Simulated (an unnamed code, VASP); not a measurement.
**One calculation of Ga, two programs**

The input INCAR:

```
SYSTEM = Ga
ALGO = Normal
EDIFF = 1E-6
ENCUT = 520
GGA = CA
ISIF = 2
ISMEAR = -1
LASPH = .TRUE.
LCHARG = .TRUE.
LELF = .TRUE.
LREAL = .FALSE.
LVHAR = .TRUE.
LWAVE = .FALSE.
NBANDS = 20
NELM = 80
PREC = Accurate
SIGMA = 0.1
```

KPOINTS

```
k-points
0
G
  17 17 11
  0 0 0
```

File POSCAR:

```
Ga
1.0
   -2.9061660772      2.5527019421      1.2993713875
    2.5527019421     -2.9061660772      1.2993713875
    2.6048391282      2.6048391282     -1.9467415984
Ga
2
Direct
    0.9916734366      0.0083265634      0.0000000000
    0.7583265634      0.2416734366      0.5000000000
```

Input for the unnamed code:

```yaml
crystal:
  lattice:
    - [-2.9061660772, 2.5527019421, 1.2993713875]
    - [2.5527019421, -2.9061660772, 1.2993713875]
    - [2.6048391282, 2.6048391282, -1.9467415984]
  atoms:
    - { symbol: Ga, position: [0.9916734366, 0.0083265634, 0.0] }
    - { symbol: Ga, position: [0.7583265634, 0.2416734366, 0.5] }
hamiltonian:
  xc: lda
  pseudopotentials:
    kind: paw
    paw:
      Ga: "pseudopotentials/Ga.paw"
basis:
  ecutwfc: 420
  fft_grid_basis: typed
kpoints:
  mp_grid: { grid: [17, 17, 11], shift: [0, 0, 0] }
magnetization:
  spin_polarized: false
scf:
  occupations: { method: fermi_dirac, width: 0.1 }
  lower_state_search: "off"
output:
  stress: true
  write_density: true
  write_potential: true
  elf: true
  volumetric_format: npy
```

Alike in both runs: task single point; functional LDA; k mesh 17 × 17 × 11; occupations fermi-dirac, width 0.1 eV; no spin polarisation.

|  | VASP | unnamed code |
| --- | --- | --- |
| version | VASP 6.6.1 | unnamed code |
| potentials or method | VASP PAW LDA potentials, release 64 (Ga_d), cutoff 520 eV | plane waves (420 eV) with PAW, scalar-relativistic |
| valence electrons in the cell | 26 | 26 |

VASP gave:

* pressure (GPa): 3.3
* traceless stress, the component that is largest in VASP (GPa): 1.13

Problem. Which values does the unnamed code return?

Solution. Pressure (GPa): 3.2; traceless stress, the component that is largest in VASP (GPa): 1.09.

LDA's correlation is that of Perdew and Zunger in VASP and of Perdew and Wang (1992) in the unnamed code.

Cost of the runs:

|  | unnamed code | VASP |
| --- | --- | --- |
| wall time | 16 s | not given |
| run on | 2 threads | 1 core |
| processor | Arm Neoverse V2 | Intel Xeon 6975P-C |
| launch command | not recorded | `mpirun -np 1 vasp_std > vasp.out` |

Each time is that of a single run on a host shared with other jobs, which can slow it. A time includes anything else that the run computed. The unnamed code was a development build.
